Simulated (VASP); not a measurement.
Wanted: the native input for a VASP 6.6.1 run.

* Task: relaxation of cell and atoms
* Functional: PBE
* Potentials or basis: VASP PAW PBE potentials, release 64 (Al, Co)
* Cutoff: 540 eV
* k mesh: 6 × 6 × 6
* Occupations: gaussian, width 0.1 eV
* Spin: collinear spin, ferromagnetic start
* Starting moments: [0.0, 3.0] μB
* Dipole correction: no
* Second try: crashed
* Further INCAR settings: ALGO = All; EDIFF = 1e-07; IBRION = 2; EDIFFG = -0.04; NSW = 90; ISIF = 3

The structure of AlCo lies in POSCAR:

```
AlCo
1.0
    2.8194031700      0.0000000000      0.0000000000
    0.0000000000      2.8194031700      0.0000000000
    0.0000000000      0.0000000000      2.8194031700
Al Co
1 1
Direct
    0.0000000000      0.0000000000      0.0000000000
    0.5000000000      0.5000000000      0.5000000000
```

These files were run (other wordings do the same):

INCAR

```
PREC = Accurate
ENCUT = 540
EDIFF = 1E-7
ISMEAR = 0
SIGMA = 0.1
LREAL = F
LASPH = T
NELM = 300
ALGO = All
ISIF = 3
LWAVE = F
LCHARG = F
ISPIN = 2
MAGMOM = 0 3
LORBIT = 11
LMAXMIX = 4
GGA = PE
IBRION = 2
NSW = 90
EDIFFG = -0.04
GGA_COMPAT = F
NELMIN = 4
ISEARCH = 1
KPAR = 4
```

KPOINTS

```
Automatic mesh
0
Gamma
  6 6 6
```

Potentials or basis: VASP PAW PBE potentials, release 64 (Al, Co).

The run is started by

```bash
$ cat potpaw_PBE.64/Al/POTCAR potpaw_PBE.64/Co/POTCAR > POTCAR
$ mpirun -np 4 vasp_std > vasp.out
```

Results of the run:

```yaml
Relaxed_volume: 11.61 Å³/atom
Relaxed_cell: a = 2.853 Å, b = 2.853 Å, c = 2.853 Å, α = 90.00°, β = 90.00°, γ = 90.00°
Space_group_after_relaxing_to_0.1_Å: Pm-3m (No. 221)
Energy_gained_by_relaxing: 8.4 meV/atom
Ionic_steps: 3
Pressure_after_relaxing: 0.0 GPa
Net_moment: -0.08 μB per cell
Site_moments: Al +0.00; Co -0.09 μB
Valence_electrons_inside_the_program's_atomic_spheres: Al 0.82; Co 8.44
```

Caveat: the k points lie up to 0.37 Å⁻¹ apart in the final cell.

Run time: 70 s on 4 MPI ranks on Intel(R) Xeon(R) Platinum 8488C (Sapphire Rapids), on a shared host, peak memory 0.15 GiB a rank.
